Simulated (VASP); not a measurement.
# WC in VASP: a series of runs

WC is run at these levels: PBE+D3(BJ); tasks: single point.

All numbers are computed with VASP 6.6.1; they aren't measurements. Logs are shortened: lines on timing, memory, paths and dates and some standing lists are left out, and cuts for length are marked.

## 1. The cell of the first run

The cell holds a slab with vacuum, 24 atoms: a = 5.665 Å, b = 5.804 Å, c = 23.864 Å, α = 90.00°, β = 90.00°, γ = 90.00°.

## 2. Single point, PBE+D3(BJ)

Contents of INCAR:

```
PREC     = Accurate       # precision mode
ENCUT    = 520            # plane-wave cutoff, eV
EDIFF    = 1E-7           # SCF threshold, eV
ISMEAR   = 0              # smearing method
SIGMA    = 0.1            # smearing width, eV
LREAL    = Auto         
LASPH    = True           # aspherical terms in the spheres
NELM     = 60             # most SCF steps
ALGO     = Normal         # electronic algorithm
ISIF     = 2              # what is computed and relaxed
LWAVE    = False          # write WAVECAR
LCHARG   = False          # write CHGCAR
LDIPOL   = True         
IDIPOL   = 3            
DIPOL    = 0.5 0.5 0.458
GGA      = PE             # functional
IVDW     = 12             # dispersion correction
NBANDS   = 126            # bands
```

Contents of KPOINTS:

```
Automatic mesh
0
Gamma
  4 3 1
```

Contents of POSCAR:

```
WC
1.0
    5.6653313018      0.0000000000      0.0000000000
    0.0000000000      5.8038113749      0.0000000000
    0.0000000000      0.0000000000     23.8639561044
C W
12 12
Direct
    0.2500000000      0.0000000000      0.3352336036
    0.2500000000      0.5000000000      0.3352336036
    0.7500000000      0.0000000000      0.3352336036
    0.7500000000      0.5000000000      0.3352336036
    0.2500000000      0.7500000000      0.4405440573
    0.2500000000      0.2500000000      0.4405440573
    0.7500000000      0.7500000000      0.4405440573
    0.7500000000      0.2500000000      0.4405440573
    0.2518810583      0.5003416940      0.5470262067
    0.2507326291     -0.0032650055      0.5467541956
    0.7482013768      0.5002002149      0.5469858072
    0.7491411689     -0.0032161207      0.5466501210
    0.0000000000      0.7500000000      0.3703370882
    0.0000000000      0.2500000000      0.3703370882
    0.5000000000      0.7500000000      0.3703370882
    0.5000000000      0.2500000000      0.3703370882
    0.0000557625      0.5012259236      0.4757741564
   -0.0000235596     -0.0000940436      0.4762275931
    0.4999596287      0.4996733299      0.4758436922
    0.4999791941      0.0002403441      0.4759763267
    0.0002733726      0.2470589610      0.5813682805
   -0.0001167202      0.7486587087      0.5796716716
    0.4999523452      0.2504249422      0.5791729327
    0.4999854018      0.7474212001      0.5787253783
```

Potentials or basis: VASP PAW PBE potentials, release 64 (C, W_sv).

On the command line:

```bash
$ cat potpaw_PBE.64/C/POTCAR potpaw_PBE.64/W_sv/POTCAR > POTCAR
$ mpirun -np 1 vasp_std > vasp.out
```

OUTCAR:

```text
PREC = Accurate
   ENCUT = 520
   EDIFF = 1E-7
   ISMEAR = 0
   LREAL = Auto
   LASPH = True
   NELM = 60
   ISIF = 2
   GGA = PE
   IVDW = 12
 IVDW          = 12

 ion  position               nearest neighbor table
   1  0.250  0.000  0.335-  13 2.19  14 2.19  15 2.19  16 2.19
   2  0.250  0.500  0.335-  13 2.19  14 2.19  15 2.19  16 2.19
   3  0.750  0.000  0.335-  13 2.19  14 2.19  15 2.19  16 2.19
   4  0.750  0.500  0.335-  13 2.19  14 2.19  15 2.19  16 2.19
   5  0.250  0.750  0.441-  17 2.19  15 2.19  13 2.19  19 2.20  20 2.20  18 2.20
   6  0.250  0.250  0.441-  14 2.19  16 2.19  19 2.19  20 2.20  17 2.20  18 2.20
   7  0.750  0.750  0.441-  17 2.19  15 2.19  13 2.19  19 2.20  20 2.20  18 2.20
   8  0.750  0.250  0.441-  14 2.19  16 2.19  19 2.19  20 2.20  18 2.20  17 2.20
   9  0.252  0.500  0.547-  24 2.15  23 2.16  22 2.17  19 2.20  21 2.21  17 2.22
  10  0.251  0.997  0.547-  24 2.16  22 2.17  23 2.18  21 2.19  20 2.20  18 2.20
  11  0.748  0.500  0.547-  24 2.15  23 2.16  22 2.17  19 2.20  21 2.21  17 2.22
  12  0.749  0.997  0.547-  24 2.16  22 2.17  23 2.18  21 2.20  20 2.20  18 2.20
  13  0.000  0.750  0.370-   5 2.19   7 2.19   3 2.19   4 2.19   1 2.19   2 2.19  15 2.83  15 2.83
                            17 2.90  14 2.90  14 2.90  18 2.91
  14  0.000  0.250  0.370-   6 2.19   8 2.19   3 2.19   4 2.19   1 2.19   2 2.19  16 2.83  16 2.83
                            13 2.90  13 2.90  17 2.91  18 2.91
  15  0.500  0.750  0.370-   5 2.19   7 2.19   3 2.19   4 2.19   1 2.19   2 2.19  13 2.83  13 2.83
[... 5 lines left out ...]
  18  1.000  1.000  0.476-   7 2.20   5 2.20   8 2.20   6 2.20  12 2.20  10 2.20  20 2.83  20 2.83
                            22 2.87  21 2.89  17 2.89  17 2.91  13 2.91  14 2.91
  19  0.500  0.500  0.476-   6 2.19   8 2.19   5 2.20   7 2.20  11 2.20   9 2.20  17 2.83  17 2.83
                            24 2.85  23 2.86  20 2.90  16 2.91  20 2.91  15 2.91
  20  0.500  0.000  0.476-   6 2.20   8 2.20   5 2.20   7 2.20  12 2.20  10 2.20  18 2.83  18 2.83
                            24 2.86  23 2.86  19 2.90  19 2.91  16 2.91  15 2.91
  21  0.000  0.247  0.581-  10 2.19  12 2.20   9 2.21  11 2.21  23 2.83  23 2.84  18 2.89  22 2.89
                            22 2.91  17 2.92
  22  1.000  0.749  0.580-  10 2.17  12 2.17  11 2.17   9 2.17  24 2.83  24 2.83  17 2.87  18 2.87
                            21 2.89  21 2.91
  23  0.500  0.250  0.579-   9 2.16  11 2.16  10 2.18  12 2.18  21 2.83  21 2.84  19 2.86  20 2.86
                            24 2.88  24 2.92
  24  0.500  0.747  0.579-   9 2.15  11 2.15  10 2.16  12 2.16  22 2.83  22 2.83  19 2.85  20 2.86
                            23 2.88  23 2.92

  LATTYP: Found a simple orthorhombic cell.
 ALAT       =     5.6653313018
 B/A-ratio  =     1.0244434201
 C/A-ratio  =     4.2122790060

  Lattice vectors:

 A1 = (   5.6653313018,   0.0000000000,   0.0000000000)
 A2 = (   0.0000000000,   5.8038113749,   0.0000000000)
 A3 = (   0.0000000000,   0.0000000000,  23.8639561044)

Analysis of symmetry for initial positions (statically):
=====================================================================
 Subroutine PRICEL returns:
 Original cell was already a primitive cell.

 Routine SETGRP: Setting up the symmetry group for a
 simple orthorhombic supercell.

 Subroutine GETGRP returns: Found  1 space group operations
 (whereof  1 operations were pure point group operations)
 out of a pool of  8 trial point group operations.

The static configuration has the point symmetry C_1 .

Analysis of symmetry for dynamics (positions and initial velocities):
=====================================================================
 Subroutine PRICEL returns:
 Original cell was already a primitive cell.

 Routine SETGRP: Setting up the symmetry group for a
 simple orthorhombic supercell.

 Subroutine GETGRP returns: Found  1 space group operations
 (whereof  1 operations were pure point group operations)
 out of a pool of  8 trial point group operations.

The dynamic configuration has the point symmetry C_1 .

 Subroutine INISYM returns: Found  1 space group operations
 (whereof  1 operations are pure point group operations),
 and found     1 'primitive' translations

----------------------------------------------------------------------------------------

                                     Primitive cell

  volume of cell :     784.6591

  direct lattice vectors                    reciprocal lattice vectors
     5.665331302  0.000000000  0.000000000     0.176512184  0.000000000  0.000000000
     0.000000000  5.803811375  0.000000000     0.000000000  0.172300569  0.000000000
     0.000000000  0.000000000 23.863956104     0.000000000  0.000000000  0.041904200

  length of vectors
[... 70 lines left out ...]
  Length of vectors
     0.044128046  0.057433523  0.041904200

  Shift w.r.t. Gamma in fractional coordinates (k-lattice)
     0.000000000  0.000000000  0.000000000

 Subroutine IBZKPT returns following result:
 ===========================================

 Found      7 irreducible k-points:

 Following reciprocal coordinates:
            Coordinates               Weight
  0.000000  0.000000  0.000000      1.000000
  0.250000  0.000000  0.000000      2.000000
  0.500000  0.000000  0.000000      1.000000
  0.000000  0.333333  0.000000      2.000000
  0.250000  0.333333  0.000000      2.000000
  0.250000 -0.333333  0.000000      2.000000
  0.500000  0.333333  0.000000      2.000000
   k-points           NKPTS =      7   k-points in BZ     NKDIM =      7   number of bands    NBANDS=    126
   number of dos      NEDOS =    301   number of ions     NIONS =     24
   total plane-waves  NPLWV = 362880
   dimension x,y,z NGX =    42 NGY =   48 NGZ =  180
   dimension x,y,z NGXF=    84 NGYF=   96 NGZF=  360
   ions per type =              12  12
   NGX,Y,Z   is equivalent  to a cutoff of  12.32, 13.75, 12.54 a.u.
   NGXF,Y,Z  is equivalent  to a cutoff of  24.65, 27.50, 25.08 a.u.
 SYSTEM =  unknown system
   PREC   = accura    normal or accurate (medium, high low for compatibility)
   ISTART =      0    job   : 0-new  1-cont  2-samecut
   ICHARG =      2    charge: 1-file 2-atom 10-const
   ISPIN  =      1    spin polarized calculation?
   LNONCOLLINEAR =      F non collinear calculations
   LSORBIT =      F    spin-orbit coupling
   LASPH  =      T    aspherical Exc in radial PAW
   ENCUT  =  520.0 eV  38.22 Ry    6.18 a.u.  10.53 10.79 44.37*2*pi/ulx,y,z
   NELM   =     60;   NELMIN=  2; NELMDL= -5     # of ELM steps
   EDIFF  = 0.1E-06   stopping-criterion for ELM
   LREAL  =      T    real-space projection
   EDIFFG = 0.1E-05   stopping-criterion for IOM
   NSW    =      0    number of steps for IOM
   IBRION =     -1    ionic relax: 0-MD 1-quasi-New 2-CG
   NFREE  =      0    steps in history (QN), initial steepest desc. (CG)
   ISIF   =      2    stress and relaxation
   ISYM   =      2    0-nonsym 1-usesym 2-fastsym
   POTIM  = 0.5000    time-step for ionic-motion
   TEBEG  =    0.0;   TEEND  =   0.0 temperature during run
   PSTRESS=    0.0 pullay stress
   NELECT =     216.0000    total number of electrons
   NUPDOWN=      -1.0000    fix difference up-down
   EMIN   =  10.00;   EMAX   =-10.00  energy-range for DOS
   EFERMI =   0.00;   METHOD = LEGACY
   ISMEAR =     0;   SIGMA  =   0.10  broadening in eV -4-tet -1-fermi 0-gaus
   EFERMI_NEDOS =   21; number of points for ismear=-14 and -15
   IALGO  =     38    algorithm
   IMIX   =      4    mixing-type and parameters
     AMIX     =   0.40;   BMIX     =  1.00
     AMIX_MAG =   1.60;   BMIX_MAG =  1.00
  volume/ion in A,a.u.               =      32.69       220.63
  Fermi-wavevector in a.u.,A,eV,Ry     =   1.064958  2.012478 15.430845  1.134135
  Thomas-Fermi vector in A             =   2.200494
   LORBIT       =      0    0 simple, 1 ext, 2 COOP (PROOUT), +10 PAW based schemes
   GGA     = PE    functional components
   LHFCALC =     F    Hartree Fock is set to
   AEXX    =    0.0000 exact exchange contribution
   IVDW    =    12    specifies the selected vdW correction
   LEPSILON=     F    determine dielectric tensor
   LRPA    =     F    only Hartree local field effects (RPA)
 non-spin polarized calculation
 Gauss-broadening in eV      SIGMA  =   0.10
  energy-cutoff  :      520.00
  volume of cell :      784.66
 maximum number of plane-waves:     21166
   NGX = 21   NGY = 21   NGZ = 89

 dipolmoment           0.000000      0.000000      1.297509 electrons x Angstroem

 number of electron     216.0000015 magnetization

 dipolmoment           0.000000      0.000000     -0.107965 electrons x Angstroem

 Free energy of the ion-electron system (eV)
  ---------------------------------------------------
  ext. energy  EPLUGINS =         0.00000000
  ---------------------------------------------------
  free energy    TOTEN  =      -253.28236573 eV

  energy without entropy =     -253.19687338  energy(sigma->0) =     -253.23961956

 E-fermi :  -0.2186     XC(G=0):  -5.2494

 val. band max:       -0.2191096772   @ k =   0.2500   0.0000   0.0000
 cond. band min:      -0.2169022114   @ k =   0.5000   0.3333   0.0000
 fundamental gap:      0.0022074658
 Fermi energy:        -0.2186346615

 k-point     1 :       0.0000    0.0000    0.0000
  band No.  band energies     occupation
      1     -74.2531      2.00000
      2     -74.2365      2.00000
      3     -74.2175      2.00000
      4     -74.2110      2.00000
      5     -74.2061      2.00000
      6     -74.1857      2.00000
[... 850 lines left out ...]
    119       2.1317      0.00000
    120       2.1590      0.00000
 [bands above 120 left out]

------------------------ aborting loop because EDIFF is reached ----------------------------------------

 vacuum level on the upper side and lower side of the slab       (xc-potential included)        -0.344         0.248

 Edisp (eV)   -7.68110

 E8    (eV) :    -3.6468

  FORCE on cell =-STRESS in cart. coord.  units (eV):
  Direction    XX          YY          ZZ          XY          YZ          ZX
  --------------------------------------------------------------------------------------
  -------------------------------------------------------------------------------------
  Total     -16.16909   -14.50944    -7.29646     0.00260     0.41384    -0.00488
  in kB     -33.01529   -29.62649   -14.89848     0.00532     0.84501    -0.00997
  external pressure =      -25.85 kB  Pullay stress =        0.00 kB

 VOLUME and BASIS-vectors are now :
 -----------------------------------------------------------------------------
  energy-cutoff  :      520.00
  volume of cell :      784.66
      direct lattice vectors                 reciprocal lattice vectors
     5.665331302  0.000000000  0.000000000     0.176512184  0.000000000  0.000000000
     0.000000000  5.803811375  0.000000000     0.000000000  0.172300569  0.000000000
     0.000000000  0.000000000 23.863956104     0.000000000  0.000000000  0.041904200

 POSITION                                       TOTAL-FORCE (eV/Angst)
 -----------------------------------------------------------------------------------
      1.41633      0.00000      8.00000        -0.000223      0.006628      2.490566
      1.41633      2.90191      8.00000         0.002228     -0.004088      2.487074
      4.24900      0.00000      8.00000         0.000032      0.006350      2.491299
      4.24900      2.90191      8.00000        -0.002290     -0.004395      2.487078
      1.41633      4.35286     10.51312        -0.017575      0.018779     -0.053564
      1.41633      1.45095     10.51312        -0.059201      0.016291     -0.021249
[... 16 lines left out ...]
      2.83240      1.45342     13.82136         0.012268     -0.146187      0.275037
      2.83258      4.33789     13.81068         0.007310      0.152252      0.442581
 -----------------------------------------------------------------------------------
    total drift:                                0.002124      0.006917     -0.044914

  FREE ENERGIE OF THE ION-ELECTRON SYSTEM (eV)
  ---------------------------------------------------
  free  energy   TOTEN  =      -260.9634677446 eV

  energy  without entropy=     -260.8779753980  energy(sigma->0) =     -260.92072157

 vacuum level on the upper side and lower side of the slab         5.043         5.644
```

Wall time 24 min (1 thread of AMD EPYC 9R45 (Zen 5), shared host); peak memory 0.94 GiB.

What came out:

| Property | Result |
| --- | --- |
| Free energy | -260.9635 eV |
| Largest force | 2.593 eV/Å |
| Band gap on the k mesh | zero (bands 108 and 109 overlap by 0.69 eV) |
| Dispersion energy per atom | -0.320 eV |

Forces on the atoms (eV/Å):
```
C    0.000  0.007  2.491
C    0.002 -0.004  2.487
C    0.000  0.006  2.491
C   -0.002 -0.004  2.487
C   -0.018  0.019 -0.054
C   -0.059  0.016 -0.021
C    0.017  0.017 -0.056
C    0.057  0.017 -0.024
C   -0.383 -0.229 -0.048
C   -0.156  0.270  0.099
C    0.376 -0.222 -0.039
C    0.170  0.270  0.137
W   -0.001  0.007 -2.547
W   -0.001 -0.011 -2.541
W    0.001  0.017 -2.577
W    0.001 -0.023 -2.593
W   -0.011 -0.287  0.352
W    0.003  0.043 -0.022
W    0.012  0.012 -0.033
W   -0.001 -0.049 -0.063
W   -0.026  0.131 -0.575
W    0.000 -0.008 -0.068
W    0.012 -0.146  0.275
W    0.007  0.152  0.443
```

Caveat: the k points lie up to 0.36 Å⁻¹ apart, too coarse for converged energies and pressures of a metal; spin-orbit coupling is left out, which moves the levels of the heavy elements.

## 3. Single point, PBE+D3(BJ)

Contents of INCAR:

```
ALGO = Normal
DIPOL = 0.5 0.5 0.458
EDIFF = 1E-6
ENCUT = 520
GGA = PE
IDIPOL = 3
ISIF = 2
ISMEAR = 0
IVDW = 12
LASPH = True
LCHARG = True
LDIPOL = True
LELF = True
LREAL = Auto
LVACPOTAV = True
LVHAR = True
LWAVE = False
NBANDS = 126
NELM = 60
PREC = Accurate
SIGMA = 0.1
```

Contents of KPOINTS:

```
k-points
0
Gamma
  4 3 1
```

Contents of POSCAR:

```
WC
1.0
    5.6653313024      0.0000000000      0.0000000000
    0.0000000000      5.8038113753      0.0000000000
    0.0000000000      0.0000000000     23.8639561048
C W
12 12
Direct
    0.2500000000      0.0000000000      0.3352336036
    0.2500000000      0.5000000000      0.3352336036
    0.7500000000      0.0000000000      0.3352336036
    0.7500000000      0.5000000000      0.3352336036
    0.2500000000      0.7500000000      0.4405440573
    0.2500000000      0.2500000000      0.4405440573
    0.7500000000      0.7500000000      0.4405440573
    0.7500000000      0.2500000000      0.4405440573
    0.2513950440      0.4997122980      0.5467697662
    0.2484109579     -0.0003609211      0.5467752392
    0.7482548562      0.4997550547      0.5467967903
    0.7517010819     -0.0004489281      0.5468383673
    0.0000000000      0.7500000000      0.3703370882
    0.0000000000      0.2500000000      0.3703370882
    0.5000000000      0.7500000000      0.3703370882
    0.5000000000      0.2500000000      0.3703370882
   -0.0000116402      0.4998885750      0.4762998968
    0.0001511757     -0.0002274672      0.4755369016
    0.4999215962      0.4998976775      0.4755360825
    0.4999833798     -0.0000932105      0.4763161254
   -0.0000316414      0.2510305849      0.5799561596
    0.0000320698      0.7480797304      0.5800009440
    0.4997378359      0.2484667412      0.5800493556
    0.4997302887      0.7510761437      0.5800285263
```

Potentials or basis: VASP PAW PBE potentials, release 64 (C, W_sv).

On the command line:

```bash
$ cat potpaw_PBE.64/C/POTCAR potpaw_PBE.64/W_sv/POTCAR > POTCAR
$ mpirun -np 1 vasp_std > vasp.out
```

It took 68 min on 1 thread of Intel Xeon 8259CL, shared host; peak memory 0.97 GiB.

The run converged. Its results:

```
Free energy                : -260.9881 eV
Largest force              : 2.573 eV/Å
Band gap on the k mesh     : zero (bands 108 and 109 overlap by 0.69 eV)
Dispersion energy per atom : -0.320 eV
```

Forces on the atoms (eV/Å):
```
C    0.000  0.000  2.485
C   -0.001  0.000  2.484
C    0.000 -0.001  2.484
C    0.000 -0.001  2.484
C    0.004 -0.009 -0.042
C    0.001 -0.010 -0.041
C   -0.003 -0.008 -0.038
C    0.000 -0.012 -0.036
C   -0.042 -0.002  0.115
C    0.058  0.004  0.124
C    0.059 -0.006  0.123
C   -0.078  0.012  0.113
W   -0.001  0.007 -2.573
W   -0.001 -0.008 -2.570
W    0.001 -0.009 -2.570
W    0.001  0.008 -2.569
W   -0.014 -0.003 -0.104
W   -0.035  0.020  0.365
W    0.011  0.004  0.366
W    0.016  0.000 -0.094
W   -0.002 -0.056 -0.111
W   -0.004  0.075 -0.117
W    0.014  0.056 -0.144
W    0.014 -0.060 -0.132
```

Levels at points of the mesh, in eV from the Fermi level:
| k point | band 103 | band 104 | band 105 | band 106 | band 107 | band 108 | band 109 | band 110 |
| --- | --- | --- | --- | --- | --- | --- | --- | --- |
| (0.00, 0.00, 0.00) | -0.29 | -0.28 | -0.23 | -0.01 | 0.37 | 0.42 | 0.51 | 0.60 |
| (0.50, 0.00, 0.00) | -0.36 | -0.36 | -0.20 | -0.19 | 0.30 | 0.30 | 0.46 | 0.46 |

Caveat: the k points lie up to 0.36 Å⁻¹ apart, too coarse for converged energies and pressures of a metal; spin-orbit coupling is left out, which moves the levels of the heavy elements.

[end of part 1 of 2]
